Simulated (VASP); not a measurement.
# H (a cell with a defect) in VASP: notebook, part 2 of 2

VASP 6.6.1.

## Step 4: Single point, PBE, collinear spin (with an interstitial atom, then relaxed in part)

The input, INCAR:

```
SYSTEM = H
  PREC = Accurate
  ENCUT = 520
  EDIFF = 1E-6
  ISMEAR = 0
  SIGMA = 0.01
  LREAL = Auto
  LASPH = .True.
  NELM = 150
  ALGO = Normal
  ISIF = 2
  LWAVE = .False.
  LCHARG = .False.
  ISPIN = 2
  MAGMOM = 0 0 0 0 0 0 0 0.111 0 0 0.111 0.111 0.111 0 0 0 0 0 0.111 0.111 0.111 0 0 0 0 0 0 0 0 0 0 0.111 0.111
  LORBIT = 11
  GGA = PE
  NBANDS = 42
```

The input, KPOINTS:

```
Automatic mesh
0
Gamma
  2 2 2
  0.5 0.5 0.5
```

The input, POSCAR:

```
H
1.0
   -7.4194710012      0.0000000000     -4.5711276508
    7.4194710012      0.0000000000     -4.5711276508
    0.0000000000     -7.4194710012      4.5711276508
H
33
Direct
    0.3012082602      0.0365028673      0.7389478892
    0.2741797459      0.2660389576      0.4756927871
    0.0443843844      0.2943843844      0.7699732957
    0.2744110887      0.5244110887      0.2300267043
    0.3133714781      0.7807880194      0.0000000000
    0.0160389576      0.5241797459      0.4756927871
    0.0475549780      0.8122603709      0.2610521108
    0.1243996034      0.0315624631      0.0000000000
    0.7865028673      0.5512082602      0.7389478892
    0.7984869588      0.7903461705      0.5243072129
    0.7856984176      0.0356984176      0.3180283665
    0.7815624631      0.3743996034      0.0000000000
    0.4676700511      0.7176700511      0.6819716335
    0.5403461705      0.0484869588      0.5243072129
    0.5622603709      0.2975549780      0.2610521108
    0.5307880194      0.5633714781      0.0000000000
    0.7015130412      0.4758202541      0.7418592117
    0.7134971327      0.7024450220      0.5147053929
    0.3756003966      0.6256003966      0.6571628597
    0.7184375369      0.9684375369      0.3428371403
    0.7143015824      0.2823299489      0.0000000000
    0.4524450220      0.9634971327      0.5147053929
    0.4839610424      0.2096538295      0.2581407883
    0.4556156156      0.4755889113      0.0000000000
    0.2258202541      0.9515130412      0.7418592117
    0.1987917398      0.1877396291      0.4852946071
    0.1866285219      0.4366285219      0.2174165413
    0.2255889113      0.7056156156      0.0000000000
    0.9692119806      0.2192119806      0.7825834587
    0.9377396291      0.4487917398      0.4852946071
    0.9596538295      0.7339610424      0.2581407883
    1.0323299489      0.9643015824      0.0000000000
    0.7500000000      0.0000000000      0.0000000000
```

Potentials or basis: VASP PAW PBE potentials, release 64 (H).

Started as:

```
$ cat potpaw_PBE.64/H/POTCAR > POTCAR
$ mpirun -np 1 vasp_std > vasp.out
```

OUTCAR:

```text
SYSTEM = H
   PREC = Accurate
   ENCUT = 520
   EDIFF = 1E-6
   ISMEAR = 0
   LREAL = Auto
   LASPH = .True.
   NELM = 150
   ISIF = 2
   ISPIN = 2
   LORBIT = 11
   GGA = PE

 ion  position               nearest neighbor table
   1  0.301  0.037  0.739-  25 0.75
   2  0.274  0.266  0.476-  26 0.75
   3  0.044  0.294  0.770-  29 0.75
   4  0.274  0.524  0.230-  27 0.75
   5  0.313  0.781  0.000-  28 0.75
   6  0.016  0.524  0.476-  30 0.75
[... 24 lines left out ...]
  31  0.960  0.734  0.258-   7 0.75
  32  0.032  0.964  0.000-   8 0.75
  33  0.750  0.000  0.000-

  LATTYP: Found a body centered tetragonal cell.
 ALAT       =    10.4927165155
 C/A-ratio  =     0.8712953684

  Lattice vectors:

 A1 = (  -7.4194710012,   0.0000000000,  -4.5711276508)
 A2 = (   7.4194710012,   0.0000000000,  -4.5711276508)
[... 439 lines left out ...]
  Total       -0.1506887     -0.1506887     -0.3626873      0.0000000      0.0000000     -0.0000000
  in kB       -0.4797246     -0.4797246     -1.1546322      0.0000000      0.0000000     -0.0000000
  external PRESSURE =      -0.7046938 kB  Pullay stress =       0.0000000 kB

 VOLUME and BASIS-vectors are now :
 -----------------------------------------------------------------------------
  energy-cutoff  :      520.00
  volume of cell :      503.27
      direct lattice vectors                 reciprocal lattice vectors
    -7.419471001  0.000000000 -4.571127651    -0.067390249 -0.067390249 -0.109382200
     7.419471001  0.000000000 -4.571127651     0.067390249 -0.067390249 -0.109382200
     0.000000000 -7.419471001  4.571127651     0.000000000 -0.134780498  0.000000000

 POSITION                                       TOTAL-FORCE (eV/Angst)
 -----------------------------------------------------------------------------------
     -1.96397     -5.48260      1.83410         0.001450     -0.000075     -0.005962
     -0.06040     -3.52939     -0.29496        -0.000013      0.000929     -0.006028
      1.85487     -5.71279      1.97109        -0.000000      0.000856      0.018351
      1.85487     -1.70668     -2.60004        -0.000000     -0.000856      0.018351
      3.46798      0.00000     -5.00154         0.002215     -0.000000      0.016954
      3.77014     -3.52939     -0.29496         0.000013      0.000929     -0.006028
[... 25 lines left out ...]
      6.91474      0.00000     -4.55573        -0.007616     -0.000000     -0.032142
     -5.56460      0.00000     -3.42835        -0.000000     -0.000000      0.000000
 -----------------------------------------------------------------------------------
    total drift:                               -0.000000      0.000000      0.000000

  FREE ENERGIE OF THE ION-ELECTRON SYSTEM (eV)
  ---------------------------------------------------
  free  energy   TOTEN  =      -109.7068327428 eV

  energy  without entropy=     -109.7068327428  energy(sigma->0) =     -109.70683274

 total charge

# of ion       s       p       d       tot
------------------------------------------
    1        0.607   0.029   0.000   0.636
    2        0.607   0.029   0.000   0.636
    3        0.607   0.028   0.000   0.635
    4        0.607   0.028   0.000   0.635
    5        0.607   0.028   0.000   0.635
    6        0.607   0.029   0.000   0.636
[... 25 lines left out ...]
   32        0.607   0.028   0.000   0.636
   33        0.381   0.000   0.000   0.381
--------------------------------------------------
tot         19.809   0.910   0.000  20.720

 magnetization (x)

# of ion       s       p       d       tot
------------------------------------------
    1        0.000   0.000   0.000   0.000
    2        0.000   0.000   0.000   0.000
    3        0.000   0.000   0.000   0.000
    4        0.000   0.000   0.000   0.000
    5        0.000   0.000   0.000   0.000
    6        0.000   0.000   0.000   0.000
[... 25 lines left out ...]
   32        0.000   0.000   0.000   0.001
   33        0.380   0.000   0.000   0.380
--------------------------------------------------
tot          0.397   0.002   0.000   0.399
```

OSZICAR:

```text
N       E                     dE             d eps       ncg     rms          rms(c)
DAV:   1     0.388392191748E+01    0.38839E+01   -0.98160E+03   504   0.549E+02
DAV:   2    -0.108690734329E+03   -0.11257E+03   -0.10984E+03   606   0.106E+02
DAV:   3    -0.118385287439E+03   -0.96946E+01   -0.96538E+01   608   0.304E+01
DAV:   4    -0.118445162813E+03   -0.59875E-01   -0.59864E-01   600   0.297E+00
DAV:   5    -0.118445517622E+03   -0.35481E-03   -0.35480E-03   632   0.229E-01    0.182E+01
DAV:   6    -0.109914577690E+03    0.85309E+01   -0.29630E+00   520   0.504E+00    0.975E+00
DAV:   7    -0.107620044760E+03    0.22945E+01   -0.52415E+00   536   0.694E+00    0.225E+00
DAV:   8    -0.109288134770E+03   -0.16681E+01   -0.98996E-01   518   0.274E+00    0.831E-01
DAV:   9    -0.109271980343E+03    0.16154E-01   -0.15691E-01   520   0.112E+00    0.473E-01
DAV:  10    -0.109622212877E+03   -0.35023E+00   -0.57317E-02   508   0.713E-01    0.144E-01
DAV:  11    -0.109697864578E+03   -0.75652E-01   -0.21555E-03   564   0.195E-01    0.402E-02
DAV:  12    -0.109706337732E+03   -0.84732E-02   -0.24797E-02   568   0.259E-01    0.213E-02
DAV:  13    -0.109706712633E+03   -0.37490E-03   -0.13321E-03   538   0.892E-02    0.123E-02
DAV:  14    -0.109706839986E+03   -0.12735E-03   -0.23428E-04   542   0.533E-02    0.486E-03
DAV:  15    -0.109706830523E+03    0.94633E-05   -0.57526E-05   540   0.281E-02    0.279E-03
DAV:  16    -0.109706832906E+03   -0.23825E-05   -0.25031E-06   528   0.733E-03    0.208E-03
DAV:  17    -0.109706832743E+03    0.16279E-06   -0.64054E-07   484   0.371E-03
   1 F= -.10970683E+03 E0= -.10970683E+03  d E =-.505085E-20  mag=     1.0000
```

stdout:

```text
POSCAR found type information on POSCAR H
 POSCAR found :  1 types and      33 ions
 scaLAPACK will be used
 LDA part: xc-table for (Slater+PW92), standard interpolation
 POSCAR, INCAR and KPOINTS ok, starting setup
 FFT: planning ... GRIDC
 FFT: planning ... GRID_SOFT
 FFT: planning ... GRID
 WAVECAR not read
 entering main loop
```

Run time: 11 min. Hardware: 1 thread of Intel Xeon Platinum 8375C at 2.90GHz (Ice Lake), shared host; peak memory 0.87 GiB.

Results:

| Item | Value |
| --- | --- |
| Free energy | -109.7068 eV |
| Pressure | -0.1 GPa |
| Largest force | 0.036 eV/Å |
| Band gap on the k mesh | 5.59 eV |
| Net moment | 1.00 μB per cell |
| Site moments | H +0.00, +0.38 (each value once) μB |
| Valence electrons inside the program's atomic spheres | H 0.64, 0.38 (each value once) |

Forces on the atoms (eV/Å):
```
H    0.001  0.000 -0.006
H    0.000  0.001 -0.006
H    0.000  0.001  0.018
H    0.000 -0.001  0.018
H    0.002  0.000  0.017
H    0.000  0.001 -0.006
H   -0.001  0.000 -0.006
H    0.008  0.000  0.035
H   -0.001  0.000 -0.006
H    0.000 -0.001 -0.006
H    0.000 -0.008  0.032
H   -0.008  0.000  0.035
H    0.000  0.008  0.032
H    0.000 -0.001 -0.006
H    0.001  0.000 -0.006
H   -0.002  0.000  0.017
H    0.001  0.000  0.006
H    0.000  0.001  0.006
H    0.000 -0.008 -0.035
H    0.000  0.008 -0.035
H    0.008  0.000 -0.032
H    0.000  0.001  0.006
H   -0.001  0.000  0.006
H   -0.001  0.000 -0.018
H   -0.001  0.000  0.006
H    0.000 -0.001  0.006
H    0.000 -0.002 -0.017
H    0.001  0.000 -0.018
H    0.000  0.002 -0.017
H    0.000 -0.001  0.006
H    0.001  0.000  0.006
H   -0.008  0.000 -0.032
H    0.000  0.000  0.000
```

Caveat: the cell differs from its parent crystal (with an interstitial atom, then relaxed in part).
